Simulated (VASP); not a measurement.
# Si18CN24 (a cell with a defect) in VASP: single point with PBE

Aim: the single point of Si18CN24 (a cell with a defect) with PBE.

Program: VASP 6.6.1. These are calculated values, not measurements. Logs are shortened: lines on timing, memory, paths and dates and some standing lists are left out, and cuts for length are marked.

### 1 The cell of the first run

The cell holds a defect, 43 atoms: a = 7.663 Å, b = 7.663 Å, c = 8.778 Å, α = 90.00°, β = 90.00°, γ = 120.00°.

### 2 Single point, PBE

Input file INCAR:

```
SYSTEM = Si18CN24
PREC = Accurate
ENCUT = 520
EDIFF = 1E-7
ISMEAR = -1
SIGMA = 0.01
LREAL = Auto
LASPH = .True.
NELM = 80
ALGO = Normal
ISIF = 2
LWAVE = .False.
LCHARG = .False.
GGA = PE
NBANDS = 125
```

Input file KPOINTS:

```
Automatic mesh
0
Gamma
  2 2 2
  0.5 0.5 0.5
```

Input file POSCAR:

```
Si18CN24
1.0
    7.6633883300      0.0000000000      0.0000000000
   -3.8316941700      6.6366889800      0.0000000000
    0.0000000000      0.0000000000      8.7784169900
Si N C
18 24 1
Direct
    0.2246347900      0.8196766600      0.2453106800
    0.4028625700      0.2316808000      0.0850391700
    0.8198519300      0.5890621500      0.0807295400
    0.1710467000      0.4057845100      0.2510675600
    0.5893418400      0.7682975800      0.2501132000
    0.7642700400      0.1730741700      0.0843087300
    0.2395428200      0.8265331700      0.5967336300
    0.4167009000      0.2508045800      0.4201481500
    0.8457069200      0.6320240300      0.4122802700
    0.1732936500      0.4050474400      0.5847972900
    0.5945046300      0.7701178400      0.5823858000
    0.7676700800      0.1817835900      0.4177656200
    0.2313344600      0.8258892100      0.9200021900
    0.4075030300      0.2357983900      0.7528113300
    0.8236855600      0.5944850800      0.7538334600
    0.1715102200      0.4053742900      0.9178684800
    0.5929076200      0.7690929800      0.9167687800
    0.7652436900      0.1739174300      0.7505309700
    0.3302047900      0.6672246300      0.2498670000
    0.6611909300      0.3301133000      0.0814057300
    0.9681524000      0.6564280500      0.2389632600
    0.2982246900      0.9712761500      0.0848701900
    0.6679920500      0.7004383100      0.0837260900
    0.3265759900      0.2992039900      0.2515101000
    0.0274309300      0.3275031400      0.0842572500
    0.6946913600      0.0305573300      0.2523956600
    0.3345447700      0.6674701200      0.5863248800
    0.6731057800      0.3451564000      0.4172302500
    0.9758892700      0.6627958300      0.5905044100
    0.2607580200      0.9618247900      0.4218948100
    0.6456040000      0.6828965700      0.4152380600
    0.3381778800      0.3105984600      0.5876330400
    0.0308328100      0.3318777500      0.4183814900
    0.6901269900      0.0310743800      0.5825730700
    0.3316472500      0.6662864700      0.9176958100
    0.6670320600      0.3354952700      0.7522889800
    0.9685171000      0.6701432100      0.9176189400
    0.3069423500      0.9748773800      0.7570127900
    0.6725018100      0.7042793400      0.7497602600
    0.3280318900      0.3008431400      0.9185797500
    0.0284853000      0.3293297800      0.7506155500
    0.6986626000      0.0297357600      0.9172862600
    0.0369175500     -0.0944546800      0.4805866900
```

Potentials or basis: VASP PAW PBE potentials, release 64 (Si, N, C).

Launch:

```console
$ cat potpaw_PBE.64/Si/POTCAR potpaw_PBE.64/N/POTCAR potpaw_PBE.64/C/POTCAR > POTCAR
$ mpirun -np 1 vasp_std > vasp.out
```

OUTCAR:

```text
SYSTEM = Si18CN24
   PREC = Accurate
   ENCUT = 520
   EDIFF = 1E-7
   ISMEAR = -1
   LREAL = Auto
   LASPH = .True.
   NELM = 80
   ISIF = 2
   GGA = PE

 ion  position               nearest neighbor table
   1  0.225  0.820  0.245-  19 1.72  21 1.72  22 1.73  30 1.83  13 2.86   9 2.91   4 2.99   5 3.01
                             3 3.06   2 3.08   7 3.09
   2  0.403  0.232  0.085-  20 1.73  22 1.74  24 1.75  40 1.75  14 2.92   8 2.94   3 2.99   6 3.02
                            13 3.07  16 3.07   4 3.07   1 3.08
   3  0.820  0.589  0.081-  21 1.70  20 1.73  37 1.74  23 1.75  15 2.87   9 2.92   2 2.99   6 3.00
                             1 3.06  17 3.07  13 3.08   5 3.11
   4  0.171  0.406  0.251-  33 1.74  25 1.75  19 1.75  24 1.75  16 2.92  10 2.93   1 2.99   5 3.01
                            12 3.06   8 3.06   2 3.07   6 3.08
   5  0.589  0.768  0.250-  31 1.73  19 1.73  26 1.75  23 1.76  11 2.92  17 2.93   9 3.00   1 3.01
                             4 3.01   6 3.06   3 3.11  12 3.12
   6  0.764  0.173  0.084-  20 1.74  42 1.75  26 1.75  25 1.76  12 2.93  18 2.93   3 3.00   2 3.02
                             5 3.06  17 3.07   4 3.08  16 3.08
   7  0.240  0.827  0.597-  27 1.71  38 1.72  29 1.77  30 1.81  43 2.18  13 2.84  11 2.96  10 3.01
                            14 3.06   9 3.07   1 3.09  15 3.09
   8  0.417  0.251  0.420-  28 1.72  32 1.73  24 1.75  30 1.92  14 2.92   2 2.94  12 2.99  10 3.03
                             4 3.06   9 3.12
   9  0.846  0.632  0.412-  21 1.75  31 1.76  29 1.81  28 1.92  43 1.96   1 2.91   3 2.92   5 3.00
[... 15 lines left out ...]
  17  0.593  0.769  0.917-  42 1.74  35 1.75  23 1.75  39 1.75   5 2.93  11 2.94  13 3.01  16 3.03
                            15 3.05   3 3.07  18 3.07   6 3.07
  18  0.765  0.174  0.751-  36 1.74  42 1.75  34 1.75  41 1.76  12 2.92   6 2.93  14 3.01  15 3.02
                            17 3.07  11 3.07  16 3.08  10 3.08
  19  0.330  0.667  0.250-   1 1.72   5 1.73   4 1.75
  20  0.661  0.330  0.081-   2 1.73   3 1.73   6 1.74
  21  0.968  0.656  0.239-   3 1.70   1 1.72   9 1.75
  22  0.298  0.971  0.085-   1 1.73   2 1.74  13 1.74
  23  0.668  0.700  0.084-  17 1.75   3 1.75   5 1.76
  24  0.327  0.299  0.252-   2 1.75   4 1.75   8 1.75
  25  0.027  0.328  0.084-  16 1.75   4 1.75   6 1.76
  26  0.695  0.031  0.252-   5 1.75   6 1.75  12 1.76
  27  0.335  0.667  0.586-   7 1.71  11 1.74  10 1.76
  28  0.673  0.345  0.417-   8 1.72  12 1.73   9 1.92
  29  0.976  0.663  0.591-  15 1.75   7 1.77   9 1.81
  30  0.261  0.962  0.422-  43 1.63   7 1.81   1 1.83   8 1.92
  31  0.646  0.683  0.415-   5 1.73  11 1.74   9 1.76
  32  0.338  0.311  0.588-   8 1.73  14 1.74  10 1.74
  33  0.031  0.332  0.418-   4 1.74  10 1.74  12 1.75
  34  0.690  0.031  0.583-  11 1.75  18 1.75  12 1.76
  35  0.332  0.666  0.918-  13 1.74  16 1.75  17 1.75
  36  0.667  0.335  0.752-  15 1.73  14 1.74  18 1.74
  37  0.969  0.670  0.918-  15 1.73   3 1.74  13 1.75
  38  0.307  0.975  0.757-   7 1.72  13 1.74  14 1.75
  39  0.673  0.704  0.750-  15 1.74  17 1.75  11 1.75
  40  0.328  0.301  0.919-  14 1.74  16 1.74   2 1.75
  41  0.028  0.329  0.751-  10 1.74  16 1.75  18 1.76
  42  0.699  0.030  0.917-  17 1.74   6 1.75  18 1.75
[... 223 lines left out ...]
   EFERMI_NEDOS =   21; number of points for ismear=-14 and -15
   IALGO  =     38    algorithm
   IMIX   =      4    mixing-type and parameters
     AMIX     =   0.40;   BMIX     =  1.00
     AMIX_MAG =   1.60;   BMIX_MAG =  1.00
  volume/ion in A,a.u.               =      10.38        70.07
  Fermi-wavevector in a.u.,A,eV,Ry     =   1.244221  2.351236 21.062970  1.548085
  Thomas-Fermi vector in A             =   2.378497
   LORBIT       =      0    0 simple, 1 ext, 2 COOP (PROOUT), +10 PAW based schemes
   GGA     = PE    functional components
   LHFCALC =     F    Hartree Fock is set to
   AEXX    =    0.0000 exact exchange contribution
   IVDW    =     0    specifies the selected vdW correction
   LEPSILON=     F    determine dielectric tensor
   LRPA    =     F    only Hartree local field effects (RPA)
 non-spin polarized calculation
  energy-cutoff  :      520.00
  volume of cell :      446.47
 maximum number of plane-waves:     12026
 NGX is ok and might be reduce to    60
   NGX = 29   NGY = 29   NGZ = 33

 number of electron     195.9999997 magnetization

 Free energy of the ion-electron system (eV)
  ---------------------------------------------------
  ext. energy  EPLUGINS =         0.00000000
  ---------------------------------------------------
  free energy    TOTEN  =      -345.57092765 eV

  energy without entropy =     -345.57092765  energy(sigma->0) =     -345.57092765

 E-fermi :   8.2595     XC(G=0): -10.8537

 val. band max:        7.9557595081   @ k =   0.2500  -0.2500   0.2500
 cond. band min:      10.0548641725   @ k =   0.2500  -0.2500   0.2500
 fundamental gap:      2.0991046644
 Fermi energy:         8.2594647199

 k-point     1 :       0.2500    0.2500    0.2500
  band No.  band energies     occupation
      1     -11.3635      2.00000
      2     -10.7942      2.00000
      3     -10.4109      2.00000
      4     -10.4008      2.00000
      5     -10.1237      2.00000
      6      -9.8136      2.00000
[... 1345 lines left out ...]
    109      12.2150      0.00000
    110      12.3245      0.00000
 [bands above 110 left out]

------------------------ aborting loop because EDIFF is reached ----------------------------------------

  FORCE on cell =-STRESS in cart. coord.  units (eV):
  Direction    XX          YY          ZZ          XY          YZ          ZX
  --------------------------------------------------------------------------------------
  -------------------------------------------------------------------------------------
  Total        5.9762201     -4.3374333      9.3759024     -1.7032894      1.4949363      1.7254390
  in kB       21.4461164    -15.5652066     33.6461329     -6.1123823      5.3646915      6.1918679
  external PRESSURE =      13.1756809 kB  Pullay stress =       0.0000000 kB

 VOLUME and BASIS-vectors are now :
 -----------------------------------------------------------------------------
  energy-cutoff  :      520.00
  volume of cell :      446.47
      direct lattice vectors                 reciprocal lattice vectors
     7.663388330  0.000000000  0.000000000     0.130490582  0.075338772  0.000000000
    -3.831694170  6.636688980  0.000000000     0.000000000  0.150677545  0.000000000
     0.000000000  0.000000000  8.778416990     0.000000000  0.000000000  0.113915755

 POSITION                                       TOTAL-FORCE (eV/Angst)
 -----------------------------------------------------------------------------------
     -1.41929      5.43994      2.15344        -0.099071     -0.120210     -0.046721
      2.19956      1.53759      0.74651        -0.048016      0.058816     -0.009484
      4.02574      3.90942      0.70868        -0.008853      0.007751     -0.004916
     -0.24404      2.69307      2.20398        -0.012563      0.007621      0.013615
      1.57247      5.09895      2.19560         0.046579     -0.080538      0.030307
      5.19373      1.14864      0.74010         0.137830      0.113111     -0.007081
[... 35 lines left out ...]
      5.24018      0.19735      8.05232        -0.026379      0.096213      0.008303
     -3.18686      6.00982      4.21879        -0.086089     -0.033623      0.031410
 -----------------------------------------------------------------------------------
    total drift:                               -0.006614     -0.012917      0.007588

  FREE ENERGIE OF THE ION-ELECTRON SYSTEM (eV)
  ---------------------------------------------------
  free  energy   TOTEN  =      -345.5709276465 eV

  energy  without entropy=     -345.5709276465  energy(sigma->0) =     -345.57092765
```

OSZICAR:

```text
N       E                     dE             d eps       ncg     rms          rms(c)
DAV:   1     0.955085575139E+03    0.95509E+03   -0.98067E+04  3032   0.146E+03
DAV:   2    -0.305854993949E+03   -0.12609E+04   -0.12193E+04  3748   0.305E+02
DAV:   3    -0.392023586580E+03   -0.86169E+02   -0.85576E+02  3568   0.842E+01
[... 10 lines left out ...]
DAV:  14    -0.345570913724E+03   -0.32500E-04   -0.70531E-05  3600   0.270E-02    0.160E-02
DAV:  15    -0.345570920532E+03   -0.68080E-05   -0.10628E-05  3608   0.110E-02    0.783E-03
DAV:  16    -0.345570926546E+03   -0.60143E-05   -0.67507E-06  3344   0.737E-03    0.244E-03
DAV:  17    -0.345570927364E+03   -0.81779E-06   -0.64145E-07  3464   0.259E-03    0.170E-03
DAV:  18    -0.345570927672E+03   -0.30784E-06   -0.39231E-07  2792   0.199E-03    0.812E-04
DAV:  19    -0.345570927647E+03    0.25528E-07   -0.67973E-08  2464   0.106E-03
   1 F= -.34557093E+03 E0= -.34557093E+03  d E =-.713509E-14
```

Run time: 25 min. Hardware: 1 thread of Intel Xeon Platinum 8259CL at 2.50GHz (Skylake/Cascade Lake), shared host; peak memory 0.79 GiB.

Results:

```
Free energy            : -345.5709 eV
Pressure               : 1.3 GPa
Largest force          : 0.184 eV/Å
Band gap on the k mesh : 2.10 eV
```

Forces on the atoms (eV/Å):
```
Si  -0.099 -0.120 -0.047
Si  -0.048  0.059 -0.009
Si  -0.009  0.008 -0.005
Si  -0.013  0.008  0.014
Si   0.047 -0.081  0.030
Si   0.138  0.113 -0.007
Si  -0.114 -0.117  0.057
Si  -0.075  0.059 -0.030
Si  -0.054 -0.020 -0.051
Si  -0.019  0.008 -0.012
Si   0.059 -0.079 -0.024
Si   0.158  0.080 -0.013
Si  -0.135 -0.102  0.000
Si  -0.046  0.051  0.007
Si   0.018  0.019 -0.013
Si  -0.006 -0.010  0.008
Si   0.046 -0.062  0.021
Si   0.135  0.108 -0.012
N   -0.024 -0.002 -0.009
N    0.019  0.025 -0.003
N    0.098  0.096  0.074
N    0.021 -0.101 -0.024
N   -0.037  0.019 -0.011
N    0.054 -0.021  0.023
N   -0.081 -0.108 -0.015
N   -0.024  0.103  0.022
N   -0.029  0.000  0.007
N    0.033 -0.038 -0.060
N    0.139  0.112  0.044
N    0.143 -0.065  0.022
N   -0.085  0.055  0.006
N    0.016 -0.013 -0.001
N   -0.084 -0.087  0.006
N   -0.037  0.115 -0.002
N   -0.026 -0.008  0.001
N    0.042  0.010 -0.021
N    0.061  0.104 -0.007
N    0.021 -0.089  0.007
N   -0.034  0.030 -0.022
N    0.040 -0.022  0.008
N   -0.097 -0.101  0.003
N   -0.026  0.096  0.008
C   -0.086 -0.034  0.031
```

Levels at points of the mesh, in eV from the valence-band top:
```
           k point  band 94  band 95  band 96  band 97  band 98  band 99  band 100  band 101  band 102  band 103
(0.25, 0.25, 0.25)    -1.90    -1.84    -1.58    -1.52    -0.08     2.15      3.24      3.58      3.67      3.80
```
